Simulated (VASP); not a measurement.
# MoS2 (P6_3/mmc) in VASP: a series of runs, part 2 of 2

VASP 6.6.1. Earlier steps stand in the parts before.

## 3. Relaxation of cell and atoms, PBE

File INCAR:

```
PREC = Accurate
ENCUT = 600
EDIFF = 1E-7
ISMEAR = 0
SIGMA = 0.02
LREAL = F
LASPH = T
NELM = 60
ALGO = Normal
ISIF = 3
LWAVE = F
LCHARG = F
GGA = PE
IBRION = 2
NSW = 100
EDIFFG = -0.002
```

File KPOINTS:

```
Automatic mesh
0
Gamma
  12 12 2
```

File POSCAR:

```
MoS2
1.0
    3.1851397943      0.0000000029      0.0000000000
   -1.5925698996      2.7584119750      0.0000000000
    0.0000000000      0.0000000000     14.7908741452
Mo S
2 4
Direct
    0.6666666667      0.3333333333      0.2500000000
    0.3333333333      0.6666666667      0.7500000000
    0.6666666667      0.3333333333      0.6443534287
    0.3333333333      0.6666666667      0.3556465713
    0.6666666667      0.3333333333      0.8556465713
    0.3333333333      0.6666666667      0.1443534287
```

Potentials or basis: VASP PAW PBE potentials, release 64 (Mo_sv, S).

The run is started by

```
> cat potpaw_PBE.64/Mo_sv/POTCAR potpaw_PBE.64/S/POTCAR > POTCAR
> mpirun -np 1 vasp_std > vasp.out
```

OUTCAR:

```text
PREC = Accurate
   ENCUT = 600
   EDIFF = 1E-7
   ISMEAR = 0
   LREAL = F
   LASPH = T
   NELM = 60
   ISIF = 3
   GGA = PE
   IBRION = 2
   NSW = 100
   EDIFFG = -0.002

 ion  position               nearest neighbor table
   1  0.667  0.333  0.250-   4 2.41   6 2.41   4 2.41   6 2.41   4 2.41   6 2.41
   2  0.333  0.667  0.750-   3 2.41   5 2.41   3 2.41   5 2.41   3 2.41   5 2.41
   3  0.667  0.333  0.644-   2 2.41   2 2.41   2 2.41
   4  0.333  0.667  0.356-   1 2.41   1 2.41   1 2.41
   5  0.667  0.333  0.856-   2 2.41   2 2.41   2 2.41
   6  0.333  0.667  0.144-   1 2.41   1 2.41   1 2.41

  LATTYP: Found a hexagonal cell.
 ALAT       =     3.1851397943
 C/A-ratio  =     4.6437127098

  Lattice vectors:

 A1 = (   3.1851397943,   0.0000000029,   0.0000000000)
 A2 = (  -1.5925698996,   2.7584119750,   0.0000000000)
 A3 = (   0.0000000000,   0.0000000000,  14.7908741452)

Analysis of symmetry for initial positions (statically):
=====================================================================
 Subroutine PRICEL returns:
 Original cell was already a primitive cell.

 Routine SETGRP: Setting up the symmetry group for a
 hexagonal supercell.

 Subroutine GETGRP returns: Found 24 space group operations
 (whereof 12 operations were pure point group operations)
 out of a pool of 24 trial point group operations.

The static configuration has the point symmetry D_3d.
 The point group associated with its full space group is D_6h.

Analysis of symmetry for dynamics (positions and initial velocities):
=====================================================================
 Subroutine PRICEL returns:
 Original cell was already a primitive cell.

 Routine SETGRP: Setting up the symmetry group for a
 hexagonal supercell.

 Subroutine GETGRP returns: Found 24 space group operations
 (whereof 12 operations were pure point group operations)
 out of a pool of 24 trial point group operations.
[... 145 lines left out ...]
  volume of cell :      129.95
 maximum number of plane-waves:      4367
 NGX is ok and might be reduce to    28

--------------------------------------- Ionic step        1  -------------------------------------------

 number of electron      51.9999995 magnetization

 Free energy of the ion-electron system (eV)
  ---------------------------------------------------
  ext. energy  EPLUGINS =         0.00000000
  ---------------------------------------------------
  free energy    TOTEN  =       -43.71691010 eV

  energy without entropy =      -43.71691010  energy(sigma->0) =      -43.71691010

------------------------ aborting loop because EDIFF is reached ----------------------------------------

  FORCE on cell =-STRESS in cart. coord.  units (eV):
  Direction    XX          YY          ZZ          XY          YZ          ZX
  --------------------------------------------------------------------------------------
  -------------------------------------------------------------------------------------
  Total       -0.0800143     -0.0800143     -0.1173872     -0.0000000      0.0000000     -0.0000000
  in kB       -0.9864986     -0.9864986     -1.4472705     -0.0000000      0.0000000     -0.0000000
  external PRESSURE =      -1.1400892 kB  Pullay stress =       0.0000000 kB
[... 101 lines left out ...]
  FREE ENERGIE OF THE ION-ELECTRON SYSTEM (eV)
  ---------------------------------------------------
  free  energy   TOTEN  =       -43.7169534523 eV

  energy  without entropy=      -43.7169534523  energy(sigma->0) =      -43.71695345

[... ionic steps 4 to 29 ...]

--------------------------------------- Ionic step       30  -------------------------------------------

 number of electron      51.9999997 magnetization

------------------------ aborting loop because EDIFF is reached ----------------------------------------
[... 75 lines left out ...]
--------------------------------------- Ionic step       32  -------------------------------------------

 number of electron      51.9999998 magnetization

 Free energy of the ion-electron system (eV)
  ---------------------------------------------------
  ext. energy  EPLUGINS =         0.00000000
  ---------------------------------------------------
  free energy    TOTEN  =       -43.71733763 eV

  energy without entropy =      -43.71733763  energy(sigma->0) =      -43.71733763

 E-fermi :   5.2998     XC(G=0):  -9.5918

 val. band max:        5.0503780365   @ k =   0.0000   0.0000   0.0000
 cond. band min:       6.4747899247   @ k =   0.3333   0.3333   0.0000
 fundamental gap:      1.4244118882
 Fermi energy:         5.2997504771

 k-point     1 :       0.0000    0.0000    0.0000
  band No.  band energies     occupation
      1     -56.0576      2.00000
      2     -56.0576      2.00000
      3     -30.1966      2.00000
      4     -30.1965      2.00000
      5     -29.9941      2.00000
      6     -29.9941      2.00000
[... 805 lines left out ...]
     30       7.1426      0.00000
     31       8.2337      0.00000

 [... further k-points ...]
[... 5 lines left out ...]
  --------------------------------------------------------------------------------------
  -------------------------------------------------------------------------------------
  Total       -0.0007230     -0.0007230      0.0019499     -0.0000000      0.0000000      0.0000000
  in kB       -0.0090970     -0.0090970      0.0245357     -0.0000000      0.0000000      0.0000000
  external PRESSURE =       0.0021139 kB  Pullay stress =       0.0000000 kB
[... 21 lines left out ...]
  FREE ENERGIE OF THE ION-ELECTRON SYSTEM (eV)
  ---------------------------------------------------
  free  energy   TOTEN  =       -43.7173376259 eV

  energy  without entropy=      -43.7173376259  energy(sigma->0) =      -43.71733763

 reached required accuracy - stopping structural energy minimisation
```

OSZICAR:

```text
N       E                     dE             d eps       ncg     rms          rms(c)
DAV:   1     0.492005681787E+03    0.49201E+03   -0.31390E+04  2652   0.174E+03
DAV:   2    -0.185320660883E+02   -0.51054E+03   -0.49903E+03  2957   0.406E+02
DAV:   3    -0.460271493136E+02   -0.27495E+02   -0.27313E+02  3049   0.832E+01
[... 317 lines left out ...]
DAV:   4    -0.437173384715E+02    0.78073E-06   -0.25475E-06  2699   0.968E-03    0.283E-03
DAV:   5    -0.437173380858E+02    0.38569E-06   -0.64581E-07  2661   0.438E-03    0.167E-03
DAV:   6    -0.437173379118E+02    0.17398E-06   -0.42700E-08  1339   0.152E-03    0.101E-03
DAV:   7    -0.437173376662E+02    0.24566E-06   -0.25687E-08  1220   0.917E-04    0.276E-04
DAV:   8    -0.437173376259E+02    0.40307E-07   -0.51085E-09  1220   0.468E-04
  32 F= -.43717338E+02 E0= -.43717338E+02  d E =-.438691E-05
```

CONTCAR:

```text
MoS2
   1.00000000000000
     3.1844413796550559    0.0000000028993501   -0.0000000000000000
    -1.5922206922770061    2.7578071301754403    0.0000000000000000
    -0.0000000000000000   -0.0000000000000000   14.4985336787226480
  Mo              S
     2     4
Direct
     0.6666666667000030    0.3333333332999970    0.2500000000000000
     0.3333333332999970    0.6666666667000030    0.7500000000000000
     0.6666666667000030    0.3333333332999970    0.6422631022441951
     0.3333333332999970    0.6666666667000030    0.3577368977558048
     0.6666666667000030    0.3333333332999970    0.8577368977558049
     0.3333333332999970    0.6666666667000030    0.1422631022441953

  0.00000000E+00  0.00000000E+00  0.00000000E+00
  0.00000000E+00  0.00000000E+00  0.00000000E+00
  0.00000000E+00  0.00000000E+00  0.00000000E+00
  0.00000000E+00  0.00000000E+00  0.00000000E+00
  0.00000000E+00  0.00000000E+00  0.00000000E+00
  0.00000000E+00  0.00000000E+00  0.00000000E+00
```

Run time: 70 min. Hardware: 1 thread of AMD EPYC 7R43 (Zen 3), shared host; peak memory 0.36 GiB.

What came out:

| Item | Value |
| --- | --- |
| Free energy | -43.7173 eV |
| Relaxed volume | 21.22 Å³/atom |
| Relaxed cell | a = 3.184 Å, b = 3.184 Å, c = 14.499 Å, α = 90.00°, β = 90.00°, γ = 120.00° |
| Space group after relaxing (to 0.1 Å) | P6_3/mmc (No. 194) |
| Energy gained by relaxing | 0.1 meV/atom |
| Ionic steps | 32 |
| Pressure after relaxing | 0.0 GPa |
| Band gap on the k mesh | 1.42 eV (least direct gap 1.67 eV) |

The path:
```
step  energy change (eV)  largest force (eV/Å)  pressure (GPa)  volume (Å³)
   1              0.0000                0.0128           -0.11       129.95
   2              0.0001                0.0386            0.20       129.66
   3              0.0000                0.0052            0.00       129.85
   4              0.0000                0.0046            0.00       129.85
   5              0.0000                0.0041           -0.06       129.90
   6              0.0000                0.0039           -0.01       129.86
   7              0.0000                0.0043           -0.01       129.86
   8              0.0000                0.0037            0.00       129.83
   9             -0.0001                0.0020            0.01       129.77
  10             -0.0001                0.0014            0.03       129.66
  11             -0.0001                0.0003            0.02       129.71
  12             -0.0001                0.0002            0.01       129.71
  13             -0.0001                0.0000            0.01       129.70
  14             -0.0001                0.0006            0.00       129.67
  15             -0.0001                0.0018           -0.01       129.61
  16             -0.0001                0.0041           -0.04       129.49
  17             -0.0002                0.0087           -0.09       129.26
  18             -0.0002                0.0174           -0.19       128.79
  19             -0.0002                0.0143           -0.16       128.95
  20             -0.0002                0.0139           -0.15       128.94
  21             -0.0002                0.0129           -0.15       128.90
  22             -0.0002                0.0109           -0.14       128.82
  23             -0.0003                0.0070           -0.13       128.66
  24             -0.0003                0.0010           -0.09       128.35
  25             -0.0003                0.0173           -0.02       127.72
  26             -0.0003                0.0137           -0.03       127.85
  27             -0.0004                0.0128           -0.02       127.77
  28             -0.0004                0.0095            0.01       127.52
  29             -0.0004                0.0032            0.07       127.03
  30             -0.0004                0.0063            0.04       127.28
  31             -0.0004                0.0068            0.03       127.31
  32             -0.0004                0.0005            0.00       127.33
```

Final structure:
```xyz
6
Lattice="3.1844 0.0000 0.0000 -1.5922 2.7578 0.0000 0.0000 0.0000 14.4985" Properties=species:S:1:pos:R:3 pbc="T T T"
Mo    1.5922    0.9193    3.6246
Mo    0.0000    1.8385   10.8739
S     1.5922    0.9193    9.3119
S     0.0000    1.8385    5.1867
S     1.5922    0.9193   12.4359
S     0.0000    1.8385    2.0626
```

Caveat: this functional lacks dispersion, which binds layers or chains, so the pressure and a relaxed spacing across them are unreliable. A k mesh can miss the band edges.
